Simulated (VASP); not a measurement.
# MgSe (P6_3mc) in VASP: notebook

Runs on MgSe. Level: PBEsol. Tasks: single point.

Program: VASP 6.6.1. These are calculated values, not measurements. Logs are shortened: lines on timing, memory, paths and dates and some standing lists are left out, and cuts for length are marked.

**1. The cell of the first run**

The structure is hexagonal, space group P6_3mc (No. 186). The conventional cell has a = 4.235 Å, b = 4.235 Å, c = 6.839 Å, α = 90.00°, β = 90.00°, γ = 120.00°. Within 3.4 Å of Mg (site symmetry 3m) lie 4 Se at 2.58 to 2.59 Å. Se (site symmetry 3m) has 4 Mg at 2.58 to 2.59 Å within 3.4 Å.

**2. Single point, PBEsol (volume scaled by 1.01)**

File INCAR:

```
SYSTEM = MgSe
PREC     = Accurate       ! precision mode
ENCUT    = 600            ! plane-wave cutoff, eV
EDIFF    = 1E-6           ! SCF threshold, eV
ISMEAR   = -1             ! smearing method
SIGMA    = 0.01           ! smearing width, eV
LREAL    = .FALSE.        ! projectors in reciprocal space
LASPH    = .TRUE.         ! aspherical terms in the spheres
NELM     = 120            ! most SCF steps
ALGO     = Normal         ! electronic algorithm
ISIF     = 2              ! what is computed and relaxed
LWAVE    = .FALSE.        ! write WAVECAR
LCHARG   = .FALSE.        ! write CHGCAR
GGA      = PS             ! functional
NBANDS   = 16             ! bands
GGA_COMPAT= .FALSE.
```

File KPOINTS:

```
regular mesh
0
G
  7 7 4
  0 0 0
```

File POSCAR:

```
MgSe
1.0
    4.2354921244      0.0000000000      0.0000000000
   -2.1177460622      3.6680437772      0.0000000000
    0.0000000000      0.0000000000      6.8393648995
Mg Se
2 2
Direct
    0.6666666667      0.3333333333      0.4983122400
    0.3333333333      0.6666666667      0.9983122400
    0.6666666667      0.3333333333      0.8766877600
    0.3333333333      0.6666666667      0.3766877600
```

Potentials or basis: VASP PAW PBE potentials, release 64 (Mg, Se).

The run is started by

```bash
$ cat potpaw_PBE.64/Mg/POTCAR potpaw_PBE.64/Se/POTCAR > POTCAR
$ mpirun -np 1 vasp_std > vasp.out
```

OUTCAR:

```text
SYSTEM = MgSe
   PREC = Accurate
   ENCUT = 600
   EDIFF = 1E-6
   ISMEAR = -1
   LREAL = .FALSE.
   LASPH = .TRUE.
   NELM = 120
   ISIF = 2
   GGA = PS

 ion  position               nearest neighbor table
   1  0.667  0.333  0.498-   4 2.58   4 2.58   4 2.58   3 2.59
   2  0.333  0.667  0.998-   3 2.58   3 2.58   3 2.58   4 2.59
   3  0.667  0.333  0.877-   2 2.58   2 2.58   2 2.58   1 2.59
   4  0.333  0.667  0.377-   1 2.58   1 2.58   1 2.58   2 2.59

  LATTYP: Found a hexagonal cell.
 ALAT       =     4.2354921244
 C/A-ratio  =     1.6147745524

  Lattice vectors:

 A1 = (   4.2354921244,   0.0000000000,   0.0000000000)
 A2 = (  -2.1177460622,   3.6680437772,   0.0000000000)
 A3 = (   0.0000000000,   0.0000000000,   6.8393648995)

Analysis of symmetry for initial positions (statically):
=====================================================================
 Subroutine PRICEL returns:
 Original cell was already a primitive cell.

 Routine SETGRP: Setting up the symmetry group for a
 hexagonal supercell.

 Subroutine GETGRP returns: Found 12 space group operations
 (whereof  6 operations were pure point group operations)
 out of a pool of 24 trial point group operations.

The static configuration has the point symmetry C_3v.
 The point group associated with its full space group is C_6v.

Analysis of symmetry for dynamics (positions and initial velocities):
=====================================================================
 Subroutine PRICEL returns:
 Original cell was already a primitive cell.

 Routine SETGRP: Setting up the symmetry group for a
 hexagonal supercell.

 Subroutine GETGRP returns: Found 12 space group operations
 (whereof  6 operations were pure point group operations)
 out of a pool of 24 trial point group operations.

The dynamic configuration has the point symmetry C_3v.
 The point group associated with its full space group is C_6v.

 Subroutine INISYM returns: Found 12 space group operations
 (whereof  6 operations are pure point group operations),
 and found     1 'primitive' translations

----------------------------------------------------------------------------------------

                                     Primitive cell

  volume of cell :     106.2562

  direct lattice vectors                    reciprocal lattice vectors
     4.235492124  0.000000000  0.000000000     0.236100073  0.136312441  0.000000000
    -2.117746062  3.668043777  0.000000000     0.000000000  0.272624881  0.000000000
     0.000000000  0.000000000  6.839364899     0.000000000  0.000000000  0.146212406

  length of vectors
     4.235492124  4.235492124  6.839364899     0.272624881  0.272624881  0.146212406

  position of ions in fractional coordinates (direct lattice)
     0.666666667  0.333333333  0.498312240
     0.333333333  0.666666667  0.998312240
     0.666666667  0.333333333  0.876687760
     0.333333333  0.666666667  0.376687760

  ion indices of the primitive-cell ions
   primitive index   ion index
                 1           1
                 2           2
                 3           3
                 4           4

----------------------------------------------------------------------------------------

 KPOINTS: regular mesh

Automatic generation of k-mesh.
 Grid dimensions read from file:
 generate k-points for:    7    7    4

 Generating k-lattice:

  Cartesian coordinates                     Fractional coordinates (reciprocal lattice)
     0.033728582  0.019473206  0.000000000     0.142857143 -0.000000000  0.000000000
     0.000000000  0.038946412  0.000000000     0.000000000  0.142857143  0.000000000
     0.000000000  0.000000000  0.036553102     0.000000000  0.000000000  0.250000000

  Length of vectors
     0.038946412  0.038946412  0.036553102

  Shift w.r.t. Gamma in fractional coordinates (k-lattice)
     0.000000000  0.000000000  0.000000000

 Subroutine IBZKPT returns following result:
 ===========================================

 Found     24 irreducible k-points:

 Following reciprocal coordinates:
            Coordinates               Weight
  0.000000  0.000000  0.000000      1.000000
  0.142857  0.000000  0.000000      6.000000
  0.285714  0.000000  0.000000      6.000000
  0.428571  0.000000  0.000000      6.000000
  0.142857  0.142857  0.000000      6.000000
  0.285714  0.142857  0.000000     12.000000
[... 16 lines left out ...]
  0.428571  0.142857  0.500000      6.000000
  0.285714  0.285714  0.500000      6.000000
   k-points           NKPTS =     24   k-points in BZ     NKDIM =     24   number of bands    NBANDS=     16
   number of dos      NEDOS =    301   number of ions     NIONS =      4
   total plane-waves  NPLWV =  72576
   dimension x,y,z NGX =    36 NGY =   36 NGZ =   56
   dimension x,y,z NGXF=    72 NGYF=   72 NGZF=  112
   ions per type =               2   2
   NGX,Y,Z   is equivalent  to a cutoff of  14.13, 14.13, 13.61 a.u.
   NGXF,Y,Z  is equivalent  to a cutoff of  28.26, 28.26, 27.22 a.u.
 SYSTEM =  MgSe
   PREC   = accura    normal or accurate (medium, high low for compatibility)
   ISTART =      0    job   : 0-new  1-cont  2-samecut
   ICHARG =      2    charge: 1-file 2-atom 10-const
   ISPIN  =      1    spin polarized calculation?
   LNONCOLLINEAR =      F non collinear calculations
   LSORBIT =      F    spin-orbit coupling
   LASPH  =      T    aspherical Exc in radial PAW
   ENCUT  =  600.0 eV  44.10 Ry    6.64 a.u.   8.46  8.46 13.66*2*pi/ulx,y,z
   NELM   =    120;   NELMIN=  2; NELMDL= -5     # of ELM steps
   EDIFF  = 0.1E-05   stopping-criterion for ELM
   LREAL  =      F    real-space projection
   EDIFFG = 0.1E-04   stopping-criterion for IOM
   NSW    =      0    number of steps for IOM
   IBRION =     -1    ionic relax: 0-MD 1-quasi-New 2-CG
   NFREE  =      0    steps in history (QN), initial steepest desc. (CG)
   ISIF   =      2    stress and relaxation
   ISYM   =      2    0-nonsym 1-usesym 2-fastsym
   POTIM  = 0.5000    time-step for ionic-motion
   TEBEG  =    0.0;   TEEND  =   0.0 temperature during run
   PSTRESS=    0.0 pullay stress
   NELECT =      16.0000    total number of electrons
   NUPDOWN=      -1.0000    fix difference up-down
   EMIN   =  10.00;   EMAX   =-10.00  energy-range for DOS
   EFERMI =   0.00;   METHOD = LEGACY
   ISMEAR =    -1;   SIGMA  =   0.01  broadening in eV -4-tet -1-fermi 0-gaus
   EFERMI_NEDOS =   21; number of points for ismear=-14 and -15
   IALGO  =     38    algorithm
   IMIX   =      4    mixing-type and parameters
     AMIX     =   0.40;   BMIX     =  1.00
     AMIX_MAG =   1.60;   BMIX_MAG =  1.00
  volume/ion in A,a.u.               =      26.56       179.26
  Fermi-wavevector in a.u.,A,eV,Ry     =   0.870957  1.645870 10.320921  0.758566
  Thomas-Fermi vector in A             =   1.989996
   LORBIT       =      0    0 simple, 1 ext, 2 COOP (PROOUT), +10 PAW based schemes
   GGA     = PS    functional components
   LHFCALC =     F    Hartree Fock is set to
   AEXX    =    0.0000 exact exchange contribution
   IVDW    =     0    specifies the selected vdW correction
   LEPSILON=     F    determine dielectric tensor
   LRPA    =     F    only Hartree local field effects (RPA)
 non-spin polarized calculation
  energy-cutoff  :      600.00
  volume of cell :      106.26
 maximum number of plane-waves:      3584
 NGX is ok and might be reduce to    36
   NGX = 17   NGY = 17   NGZ = 27

 number of electron      15.9999999 magnetization

 Free energy of the ion-electron system (eV)
  ---------------------------------------------------
  ext. energy  EPLUGINS =         0.00000000
  ---------------------------------------------------
  free energy    TOTEN  =       -16.03118219 eV

  energy without entropy =      -16.03118219  energy(sigma->0) =      -16.03118219

 E-fermi :   0.8201     XC(G=0):  -8.3056

 val. band max:        0.5799579166   @ k =   0.0000   0.0000   0.0000
 cond. band min:       3.0575552633   @ k =   0.0000   0.0000   0.0000
 fundamental gap:      2.4775973467
 Fermi energy:         0.8201227144

 k-point     1 :       0.0000    0.0000    0.0000
  band No.  band energies     occupation
      1     -11.0788      2.00000
      2     -10.5088      2.00000
      3      -2.6774      2.00000
      4       0.0820      2.00000
      5       0.0820      2.00000
      6       0.5201      2.00000
[... 8 lines left out ...]
     15       8.3151      0.00000
     16       9.1481      0.00000

 k-point     2 :       0.1429    0.0000    0.0000
  band No.  band energies     occupation
      1     -10.9970      2.00000
      2     -10.4678      2.00000
      3      -2.5283      2.00000
      4      -0.5665      2.00000
      5      -0.2153      2.00000
      6      -0.0874      2.00000
[... 8 lines left out ...]
     15       8.2315      0.00000
     16       8.6536      0.00000

 k-point     3 :       0.2857    0.0000    0.0000
  band No.  band energies     occupation
      1     -10.7902      2.00000
      2     -10.3845      2.00000
      3      -2.1499      2.00000
      4      -1.6056      2.00000
      5      -1.2129      2.00000
      6      -0.3945      2.00000
[... 8 lines left out ...]
     15       8.5006      0.00000
     16       9.4451      0.00000

 k-point     4 :       0.4286    0.0000    0.0000
  band No.  band energies     occupation
      1     -10.5789      2.00000
      2     -10.3469      2.00000
      3      -2.3789      2.00000
      4      -1.8727      2.00000
      5      -1.4561      2.00000
      6      -0.5995      2.00000
[... 8 lines left out ...]
     15       8.9538      0.00000
     16      10.3071      0.00000

 k-point     5 :       0.1429    0.1429    0.0000
  band No.  band energies     occupation
      1     -10.8520      2.00000
      2     -10.4056      2.00000
      3      -2.2541      2.00000
      4      -1.1615      2.00000
      5      -1.1328      2.00000
      6      -0.3156      2.00000
[... 8 lines left out ...]
     15       8.6787      0.00000
     16       8.7705      0.00000

 k-point     6 :       0.2857    0.1429    0.0000
  band No.  band energies     occupation
      1     -10.6356      2.00000
      2     -10.3479      2.00000
      3      -2.0708      2.00000
      4      -1.7778      2.00000
      5      -1.5055      2.00000
      6      -0.8029      2.00000
[... 8 lines left out ...]
     15       8.6239      0.00000
     16       9.5878      0.00000
[... 267 lines left out ...]
 k-point    21 :       0.1429    0.1429    0.5000
  band No.  band energies     occupation
      1     -10.6391      2.00000
      2     -10.6391      2.00000
      3      -1.7994      2.00000
      4      -1.7994      2.00000
      5      -0.3531      2.00000
      6      -0.3531      2.00000
[... 8 lines left out ...]
     15       8.6583      0.00000
     16       8.6583      0.00000

 k-point    22 :       0.2857    0.1429    0.5000
  band No.  band energies     occupation
      1     -10.4938      2.00000
      2     -10.4938      2.00000
      3      -2.2509      2.00000
      4      -2.2509      2.00000
      5      -0.6484      2.00000
      6      -0.6484      2.00000
[... 8 lines left out ...]
     15       8.9039      0.00000
     16       8.9039      0.00000

 k-point    23 :       0.4286    0.1429    0.5000
  band No.  band energies     occupation
      1     -10.4254      2.00000
      2     -10.4254      2.00000
      3      -2.4642      2.00000
      4      -2.4642      2.00000
      5      -0.8044      2.00000
      6      -0.8044      2.00000
[... 8 lines left out ...]
     15       9.8802      0.00000
     16       9.8802      0.00000

 k-point    24 :       0.2857    0.2857    0.5000
  band No.  band energies     occupation
      1     -10.4093      2.00000
      2     -10.4093      2.00000
      3      -2.3014      2.00000
      4      -2.3014      2.00000
      5      -1.2371      2.00000
      6      -1.2371      2.00000
[... 8 lines left out ...]
     15       8.8741      0.00000
     16       8.8741      0.00000

------------------------ aborting loop because EDIFF is reached ----------------------------------------

  FORCE on cell =-STRESS in cart. coord.  units (eV):
  Direction    XX          YY          ZZ          XY          YZ          ZX
  --------------------------------------------------------------------------------------
  -------------------------------------------------------------------------------------
  Total       -0.4557435     -0.4557435     -0.4967497      0.0000000      0.0000000      0.0000000
  in kB       -6.8719006     -6.8719006     -7.4902103      0.0000000      0.0000000      0.0000000
  external PRESSURE =      -7.0780038 kB  Pullay stress =       0.0000000 kB

 VOLUME and BASIS-vectors are now :
 -----------------------------------------------------------------------------
  energy-cutoff  :      600.00
  volume of cell :      106.26
      direct lattice vectors                 reciprocal lattice vectors
     4.235492124  0.000000000  0.000000000     0.236100073  0.136312441  0.000000000
    -2.117746062  3.668043777  0.000000000     0.000000000  0.272624881  0.000000000
     0.000000000  0.000000000  6.839364899     0.000000000  0.000000000  0.146212406

 POSITION                                       TOTAL-FORCE (eV/Angst)
 -----------------------------------------------------------------------------------
      2.11775      1.22268      3.40814        -0.000000      0.000000     -0.011070
     -0.00000      2.44536      6.82782         0.000000     -0.000000     -0.011070
      2.11775      1.22268      5.99599        -0.000000     -0.000000      0.011070
     -0.00000      2.44536      2.57631         0.000000     -0.000000      0.011070
 -----------------------------------------------------------------------------------
    total drift:                               -0.000000      0.000000     -0.000508

  FREE ENERGIE OF THE ION-ELECTRON SYSTEM (eV)
  ---------------------------------------------------
  free  energy   TOTEN  =       -16.0311821945 eV

  energy  without entropy=      -16.0311821945  energy(sigma->0) =      -16.03118219
```

It took 30 s on 1 thread of Intel Xeon Platinum 8488C (Sapphire Rapids), shared host; peak memory 0.25 GiB.

Results:

```
Free energy            : -16.0312 eV
Pressure               : -0.7 GPa
Largest force          : 0.011 eV/Å
Band gap on the k mesh : 2.48 eV, direct
```

Forces in eV/Å, atoms in the order of the input:
```
Mg   0.000  0.000 -0.011
Mg   0.000  0.000 -0.011
Se   0.000  0.000  0.011
Se   0.000  0.000  0.011
```

Caveat: the PAW data sets were made with another functional, which shifts forces and pressure a little.

**3. Single point, PBEsol (volume scaled by 1.02)**

File INCAR:

```
SYSTEM = MgSe
  PREC = Accurate
  ENCUT = 600
  EDIFF = 1E-6
  ISMEAR = -1
  SIGMA = 0.01
  LREAL = .FALSE.
  LASPH = .TRUE.
  NELM = 120
  ALGO = Normal
  ISIF = 2
  LWAVE = .FALSE.
  LCHARG = .FALSE.
  GGA = PS
  NBANDS = 16
  GGA_COMPAT = .FALSE.
```

KPOINTS is that of step 2.

File POSCAR:

```
MgSe
1.0
    4.2494247646      0.0000000000      0.0000000000
   -2.1247123823      3.6801097976      0.0000000000
    0.0000000000      0.0000000000      6.8618629723
Mg Se
2 2
Direct
    0.6666666667      0.3333333333      0.4983122400
    0.3333333333      0.6666666667      0.9983122400
    0.6666666667      0.3333333333      0.8766877600
    0.3333333333      0.6666666667      0.3766877600
```

Potentials or basis: VASP PAW PBE potentials, release 64 (Mg, Se).

The run is started by

```bash
$ cat potpaw_PBE.64/Mg/POTCAR potpaw_PBE.64/Se/POTCAR > POTCAR
$ mpirun -np 1 vasp_std > vasp.out
```

Wall time 32 s (1 thread of Intel Xeon Platinum 8488C (Sapphire Rapids), shared host); peak memory 0.26 GiB.

It converged, with:

```
Free energy            : -16.0251 eV
Pressure               : -1.1 GPa
Largest force          : 0.010 eV/Å
Band gap on the k mesh : 2.44 eV, direct
```

Forces on the atoms (eV/Å):
```
Mg   0.000  0.000 -0.010
Mg   0.000  0.000 -0.010
Se   0.000  0.000  0.010
Se   0.000  0.000  0.010
```

Levels at points of the mesh, in eV from the valence-band top:
```
           k point  band 4  band 5  band 6  band 7  band 8  band 9  band 10  band 11  band 12  band 13
(0.00, 0.00, 0.00)   -0.49   -0.49   -0.06   -0.06    0.00    2.44     3.77     6.69     6.69     7.24
(0.00, 0.00, 0.50)   -2.00   -0.28   -0.28   -0.28   -0.28    3.99     3.99     6.80     6.80     6.88
```

Caveat: the PAW data sets were made with another functional, which shifts forces and pressure a little.

**4. Single point, PBEsol (volume scaled by 1.04)**

File INCAR:

```
SYSTEM = MgSe
ALGO = Normal
EDIFF = 1E-6
ENCUT = 600
GGA = PS
GGA_COMPAT = .False.
ISIF = 2
ISMEAR = -1
LASPH = .True.
LCHARG = .False.
LREAL = .False.
LWAVE = .False.
NBANDS = 16
NELM = 120
PREC = Accurate
SIGMA = 0.01
```

File KPOINTS:

```
k-points
0
Gamma
  7 7 4
  0 0 0
```

File POSCAR:

```
MgSe
1.0
    4.2770192051      0.0000000000      0.0000000000
   -2.1385096026      3.7040072841      0.0000000000
    0.0000000000      0.0000000000      6.9064217726
Mg Se
2 2
Direct
    0.6666666667      0.3333333333      0.4983122400
    0.3333333333      0.6666666667      0.9983122400
    0.6666666667      0.3333333333      0.8766877600
    0.3333333333      0.6666666667      0.3766877600
```

The run is started by

```bash
$ cat potpaw_PBE.64/Mg/POTCAR potpaw_PBE.64/Se/POTCAR > POTCAR
$ mpirun -np 1 vasp_std > vasp.out
```

Run time: 32 s. Hardware: 1 thread of Intel Xeon Platinum 8488C (Sapphire Rapids), shared host; peak memory 0.25 GiB.

Results (log left out):

```yaml
Free_energy: -16.0046 eV
Pressure: -1.9 GPa
Largest_force: 0.008 eV/Å
Band_gap_on_the_k_mesh: 2.36 eV, direct
```

Forces on the atoms (eV/Å):
```
Mg   0.000  0.000 -0.008
Mg   0.000  0.000 -0.008
Se   0.000  0.000  0.008
Se   0.000  0.000  0.008
```

Levels at points of the mesh, in eV from the valence-band top:
```
           k point  band 5  band 6  band 7  band 8  band 9  band 10  band 11  band 12
(0.00, 0.00, 0.00)   -0.48   -0.06   -0.06    0.00    2.36     3.72     6.65     6.65
(0.00, 0.00, 0.50)   -0.28   -0.28   -0.28   -0.28    3.91     3.91     6.73     6.73
```

Caveat: the PAW data sets were made with another functional, which shifts forces and pressure a little.

[end of part 1 of 2]
